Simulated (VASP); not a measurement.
# WS2 (w_v.pb) in VASP: single point with PBEsol+D4

Aim: the single point of WS2 (w_v.pb) with PBEsol+D4.

Program: VASP 6.6.1. These are calculated values, not measurements. Logs are shortened: lines on timing, memory, paths and dates and some standing lists are left out, and cuts for length are marked.

### 1 The cell of the first run

The cell holds a slab with vacuum, 9 atoms: a = 5.423 Å, b = 5.423 Å, c = 32.442 Å, α = 90.00°, β = 90.00°, γ = 120.00°.

### 2 Single point, PBEsol+D4

File INCAR:

```
SYSTEM = WS2
PREC     = Accurate       ! precision mode
ENCUT    = 400            ! plane-wave cutoff, eV
EDIFF    = 1E-6           ! SCF threshold, eV
ISMEAR   = 0              ! smearing method
SIGMA    = 0.04           ! smearing width, eV
LREAL    = .False.        ! projectors in reciprocal space
LASPH    = .True.         ! aspherical terms in the spheres
NELM     = 120            ! most SCF steps
ALGO     = Normal         ! electronic algorithm
ISIF     = 2              ! what is computed and relaxed
LWAVE    = .False.        ! write WAVECAR
LCHARG   = .False.        ! write CHGCAR
LDIPOL   = .True.       
IDIPOL   = 3            
DIPOL    = 0.5 0.5 0.591
GGA      = PS             ! functional
IVDW     = 13             ! dispersion correction
NBANDS   = 49             ! bands
GGA_COMPAT= .False.      
NELMDL   = -8
```

File KPOINTS:

```
regular mesh
0
Gamma
  9 9 1
  0 0 0
```

File POSCAR:

```
WS2
1.0
    0.0000000285      5.4225970020      0.0000000000
   -4.6961067724     -2.7112984763      0.0000000000
    0.0000000000      0.0000000000     32.4420952091
S W
6 3
Direct
    0.8333333333      0.1666666667      0.5416383832
    0.5000000000      0.5000000000      0.5415285952
    0.1666666667      0.8333333333      0.5436412934
    0.8333333333      0.1666666667      0.6400615725
    0.5000000000      0.5000000000      0.6401569138
    0.1666666667      0.8333333333      0.6398956552
    0.1673556553      0.4995707382      0.5917022918
    0.8322150829      0.8326443447      0.5917022918
    0.5004292618      0.1677849171      0.5917022918
```

Potentials or basis: VASP PAW PBE potentials, release 64 (S, W_sv).

Started as:

```console
cat potpaw_PBE.64/S/POTCAR potpaw_PBE.64/W_sv/POTCAR > POTCAR
mpirun -np 1 vasp_std > vasp.out
```

OUTCAR:

```text
SYSTEM = WS2
   PREC = Accurate
   ENCUT = 400
   EDIFF = 1E-6
   ISMEAR = 0
   LREAL = .False.
   LASPH = .True.
   NELM = 120
   ISIF = 2
   GGA = PS
   IVDW = 13
   NELMDL = -8

 ion  position               nearest neighbor table
   1  0.833  0.167  0.542-   9 2.43   7 2.43   8 2.43
   2  0.500  0.500  0.542-   9 2.43   8 2.43   7 2.43
   3  0.167  0.833  0.544-   7 2.39   9 2.39   8 2.39
   4  0.833  0.167  0.640-   9 2.39   7 2.39   8 2.39
   5  0.500  0.500  0.640-   9 2.39   8 2.39   7 2.39
   6  0.167  0.833  0.640-   7 2.39   9 2.39   8 2.39
   7  0.167  0.500  0.592-   3 2.39   5 2.39   6 2.39   4 2.39   2 2.43   1 2.43   9 3.12   8 3.12
                             8 3.13   9 3.13   9 3.14   8 3.14
   8  0.832  0.833  0.592-   3 2.39   5 2.39   6 2.39   4 2.39   2 2.43   1 2.43   9 3.12   7 3.12
                             7 3.13   9 3.13   7 3.14   9 3.14
   9  0.500  0.168  0.592-   3 2.39   5 2.39   6 2.39   4 2.39   2 2.43   1 2.43   8 3.12   7 3.12
                             8 3.13   7 3.13   7 3.14   8 3.14

  LATTYP: Found a hexagonal cell.
 ALAT       =     5.4225970020
 C/A-ratio  =     5.9827597731

  Lattice vectors:

 A1 = (   0.0000000285,   5.4225970020,   0.0000000000)
 A2 = (  -4.6961067724,  -2.7112984763,   0.0000000000)
 A3 = (   0.0000000000,   0.0000000000,  32.4420952091)

Analysis of symmetry for initial positions (statically):
=====================================================================
 Subroutine PRICEL returns:
 Original cell was already a primitive cell.

 Routine SETGRP: Setting up the symmetry group for a
 hexagonal supercell.

 Subroutine GETGRP returns: Found  3 space group operations
 (whereof  1 operations were pure point group operations)
 out of a pool of 24 trial point group operations.

The static configuration has the point symmetry C_1 .
 The point group associated with its full space group is C_3 .

Analysis of symmetry for dynamics (positions and initial velocities):
=====================================================================
 Subroutine PRICEL returns:
 Original cell was already a primitive cell.

 Routine SETGRP: Setting up the symmetry group for a
 hexagonal supercell.

 Subroutine GETGRP returns: Found  3 space group operations
 (whereof  1 operations were pure point group operations)
 out of a pool of 24 trial point group operations.

The dynamic configuration has the point symmetry C_1 .
 The point group associated with its full space group is C_3 .
[... 116 lines left out ...]
   EMIN   =  10.00;   EMAX   =-10.00  energy-range for DOS
   EFERMI =   0.00;   METHOD = LEGACY
   ISMEAR =     0;   SIGMA  =   0.04  broadening in eV -4-tet -1-fermi 0-gaus
   EFERMI_NEDOS =   21; number of points for ismear=-14 and -15
   IALGO  =     38    algorithm
   IMIX   =      4    mixing-type and parameters
     AMIX     =   0.40;   BMIX     =  1.00
     AMIX_MAG =   1.60;   BMIX_MAG =  1.00
  volume/ion in A,a.u.               =      91.79       619.45
  Fermi-wavevector in a.u.,A,eV,Ry     =   0.745455  1.408706  7.560808  0.555704
  Thomas-Fermi vector in A             =   1.841046
   LORBIT       =      0    0 simple, 1 ext, 2 COOP (PROOUT), +10 PAW based schemes
   GGA     = PS    functional components
   LHFCALC =     F    Hartree Fock is set to
   AEXX    =    0.0000 exact exchange contribution
   IVDW    =    13    specifies the selected vdW correction
   LEPSILON=     F    determine dielectric tensor
   LRPA    =     F    only Hartree local field effects (RPA)
 non-spin polarized calculation
 Gauss-broadening in eV      SIGMA  =   0.04
  energy-cutoff  :      400.00
  volume of cell :      826.14
 maximum number of plane-waves:     15052
   NGX = 17   NGY = 17   NGZ =105

 dipolmoment           0.000000      0.000000     -0.000759 electrons x Angstroem

 number of electron      78.0000033 magnetization

 dipolmoment           0.000000      0.000000      0.002443 electrons x Angstroem

 Free energy of the ion-electron system (eV)
  ---------------------------------------------------
  ext. energy  EPLUGINS =         0.00000000
  ---------------------------------------------------
  free energy    TOTEN  =       -75.68961918 eV

  energy without entropy =      -75.68961918  energy(sigma->0) =      -75.68961918

 E-fermi :  -3.0368     XC(G=0):  -2.4475

 val. band max:       -3.2671063692   @ k =   0.0000   0.0000   0.0000
 cond. band min:      -1.3031107810   @ k =   0.4444  -0.0000   0.0000
 fundamental gap:      1.9639955882
 Fermi energy:        -3.0367921787

 k-point     1 :       0.0000    0.0000    0.0000
  band No.  band energies     occupation
      1     -77.1795      2.00000
      2     -77.1555      2.00000
      3     -77.1555      2.00000
      4     -41.5471      2.00000
      5     -41.5353      2.00000
      6     -41.5043      2.00000
[... 769 lines left out ...]
     48       0.4587      0.00000
     49       1.2805      0.00000

------------------------ aborting loop because EDIFF is reached ----------------------------------------

 vacuum level on the upper side and lower side of the slab       (xc-potential included)        -0.062        -0.078

  DFT-D4 for vdW energy calculation

  Edisp (eV):   -1.57116

  FORCE on cell =-STRESS in cart. coord.  units (eV):
  Direction    XX          YY          ZZ          XY          YZ          ZX
  --------------------------------------------------------------------------------------
  -------------------------------------------------------------------------------------
  Total      -0.90574    -0.90574    -2.80430    -0.00000     0.00000    -0.00000
  in kB      -1.75655    -1.75655    -5.43852    -0.00000     0.00000    -0.00000
  external pressure =       -2.98 kB  Pullay stress =        0.00 kB

 VOLUME and BASIS-vectors are now :
 -----------------------------------------------------------------------------
  energy-cutoff  :      400.00
  volume of cell :      826.14
      direct lattice vectors                 reciprocal lattice vectors
     0.000000029  5.422597002  0.000000000    -0.106471173  0.184413484  0.000000000
    -4.696106772 -2.711298476  0.000000000    -0.212942348  0.000000001  0.000000000
     0.000000000  0.000000000 32.442095209     0.000000000  0.000000000  0.030824150

 POSITION                                       TOTAL-FORCE (eV/Angst)
 -----------------------------------------------------------------------------------
     -0.78268      4.06695     17.57188         0.000000      0.000000      0.869166
     -2.34805      1.35565     17.56832         0.000000     -0.000000      0.867323
     -3.91342     -1.35565     17.63686         0.000000      0.000000     -0.033095
     -0.78268      4.06695     20.76494         0.000000     -0.000000     -0.040707
     -2.34805      1.35565     20.76803         0.000000      0.000000     -0.024657
     -3.91342     -1.35565     20.75956         0.000000      0.000000      0.086932
     -2.34604     -0.44698     19.19606         0.173459      0.036443     -0.574988
     -3.91019      2.25522     19.19606        -0.055169     -0.168442     -0.574988
     -0.78794      2.25871     19.19606        -0.118290      0.131998     -0.574988
 -----------------------------------------------------------------------------------
    total drift:                                0.000002     -0.000001     -0.000591

  FREE ENERGIE OF THE ION-ELECTRON SYSTEM (eV)
  ---------------------------------------------------
  free  energy   TOTEN  =       -77.2607772956 eV

  energy  without entropy=      -77.2607772956  energy(sigma->0) =      -77.26077730

 vacuum level on the upper side and lower side of the slab         2.400         2.383
```

Wall time 12 min (1 thread of Intel Xeon Platinum 8259CL at 2.50GHz (Skylake/Cascade Lake), shared host); peak memory 0.74 GiB.

What came out:

```
Free energy                : -77.2608 eV
Largest force              : 0.869 eV/Å
Band gap on the k mesh     : 1.96 eV
Dispersion energy per atom : -0.175 eV
```

Forces on the atoms (eV/Å):
```
S    0.000  0.000  0.869
S    0.000  0.000  0.867
S    0.000  0.000 -0.033
S    0.000  0.000 -0.041
S    0.000  0.000 -0.025
S    0.000  0.000  0.087
W    0.173  0.036 -0.575
W   -0.055 -0.168 -0.575
W   -0.118  0.132 -0.575
```

Levels at points of the mesh, in eV from the valence-band top:
```csv
k point,band 37,band 38,band 39,band 40,band 41,band 42
"(0.00, 0.00, 0.00)",-0.25,0.00,0.00,2.05,2.05,2.98
```

Caveat: the PAW data sets were made with another functional, which shifts forces and pressure a little; spin-orbit coupling is left out, which moves the levels of the heavy elements.
